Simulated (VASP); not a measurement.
Input of a VASP 6.6.1 run:

Contents of INCAR:

```
SYSTEM = Ga3Te2O
  PREC = Accurate
  ENCUT = 520
  EDIFF = 1E-6
  ISMEAR = 0
  SIGMA = 0.1
  LREAL = .FALSE.
  LASPH = .TRUE.
  NELM = 60
  ALGO = Normal
  ISIF = 2
  LWAVE = .FALSE.
  LCHARG = .FALSE.
  GGA = PE
  NBANDS = 38
```

File KPOINTS:

```
regular mesh
0
G
  4 4 4
  0 0 0
```

POSCAR

```
Ga3Te2O
1.0
    4.2417009200      0.0000000000      0.0000000000
    0.0000000000      5.0230552500      0.0000000000
    0.0000000000      0.0000000000      7.0921058900
Ga Te O
3 2 1
Direct
    0.0000000000      0.5000000000      0.8340126800
    0.0000000000      0.5000000000      0.1659873200
    0.5000000000      0.0000000000      0.0000000000
    0.0000000000      0.0000000000      0.0000000000
    0.5000000000      0.5000000000      0.0000000000
    0.0000000000      0.0000000000      0.5000000000
```

Potentials or basis: VASP PAW PBE potentials, release 64 (Ga_d, Te, O).

Launch:

```bash
$ cat potpaw_PBE.64/Ga_d/POTCAR potpaw_PBE.64/Te/POTCAR potpaw_PBE.64/O/POTCAR > POTCAR
$ mpirun -np 1 vasp_std > vasp.out
```

Task: What does it give for the pressure?

Result: 35.9 GPa.

Task: What does it give for the largest force?

Result: 6.536 eV/Å.

Task: What does it give for the band gap on the k mesh?

Result: Zero (an odd number of electrons rules out a gap without spin polarisation).

Forces in eV/Å, atoms in the order of the input:
```
Ga   0.000  0.000 -6.536
Ga   0.000  0.000  6.536
Ga   0.000  0.000  0.000
Te   0.000  0.000  0.000
Te   0.000  0.000  0.000
O    0.000  0.000  0.000
```

Caveat: the k points lie up to 0.37 Å⁻¹ apart, too coarse for converged energies and pressures of a metal; spin-orbit coupling is left out, which moves the levels of the heavy elements; an odd number of electrons without spin polarisation forces a metal; a magnetic or distorted state may lie lower.

Timing: the PBE single point behind this (6 atoms in its input) needed 3 min of wall time on one MPI rank of Intel Xeon Platinum 8259CL (Skylake/Cascade Lake). The host was shared with other jobs.
